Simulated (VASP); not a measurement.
Set up this calculation in VASP 6.6.1, as the native input.

| Quantity | Value |
| --- | --- |
| Task | single point |
| Functional | PBE |
| Dispersion | D3(BJ) |
| Potentials or basis | VASP PAW PBE potentials, release 64 (Al, Cl) |
| Cutoff | 400 eV |
| k mesh | 6 × 6 × 1 |
| Occupations | gaussian, width 0.02 eV |
| Spin | no spin polarisation |
| Dipole correction | yes |
| Further INCAR settings | ALGO = Normal; EDIFF = 1e-06; NBANDS = 62; NELMDL = -8 |

The structure of AlCl3 lies in POSCAR:

```
AlCl3
1.0
    5.9499013783      0.0000000000      0.0000000000
   -2.9749506892      5.1527657436      0.0000000000
    0.0000000000      0.0000000000     43.2834091008
Al Cl
4 12
Direct
    0.3333333333      0.6666666667      0.4270333724
    0.6666666667      0.3333333333      0.4270395345
    0.0000000000      0.0000000000      0.5729666276
    0.6666666667      0.3333333333      0.5729604655
    0.3582329156     -0.0000648103      0.4578679528
    0.0000648103      0.3582977260      0.4578679528
    0.6417022740      0.6417670844      0.4578679528
    0.6421067308      0.0000269526      0.3961950892
   -0.0000269526      0.6420797782      0.3961950892
    0.3579202218      0.3578932692      0.3961950892
    0.9754131115      0.6666397140      0.6038049108
    0.3333602860      0.3087733975      0.6038049108
    0.6912266025      0.0245868885      0.6038049108
    0.6916310593      0.6667314770      0.5421320472
    0.3332685230      0.0248995823      0.5421320472
    0.9751004177      0.3083689407      0.5421320472
```

The input as run:

INCAR

```
PREC     = Accurate       # precision mode
ENCUT    = 400            # plane-wave cutoff, eV
EDIFF    = 1E-6           # SCF threshold, eV
ISMEAR   = 0              # smearing method
SIGMA    = 0.02           # smearing width, eV
LREAL    = False          # projectors in reciprocal space
LASPH    = True           # aspherical terms in the spheres
NELM     = 120            # most SCF steps
ALGO     = Normal         # electronic algorithm
ISIF     = 2              # what is computed and relaxed
LWAVE    = False          # write WAVECAR
LCHARG   = False          # write CHGCAR
LDIPOL   = True         
IDIPOL   = 3            
DIPOL    = 0.5 0.5 0.500
GGA      = PE             # functional
IVDW     = 12             # dispersion correction
NBANDS   = 62             # bands
GGA_COMPAT= False        
NELMDL   = -8
```

KPOINTS

```
Automatic mesh
0
Gamma
  6 6 1
```

Potentials or basis: VASP PAW PBE potentials, release 64 (Al, Cl).

The run is started by

```console
$ cat potpaw_PBE.64/Al/POTCAR potpaw_PBE.64/Cl/POTCAR > POTCAR
$ mpirun -np 1 vasp_std > vasp.out
```

Results of the run:

| Item | Value |
| --- | --- |
| Largest force | 0.013 eV/Å |
| Band gap on the k mesh | 5.47 eV |
| Dispersion energy per atom | -0.175 eV |

It took 11 min on 1 thread of Oxide Virtual Turin-like Processor, with other jobs on the host, peak memory 1 GiB.
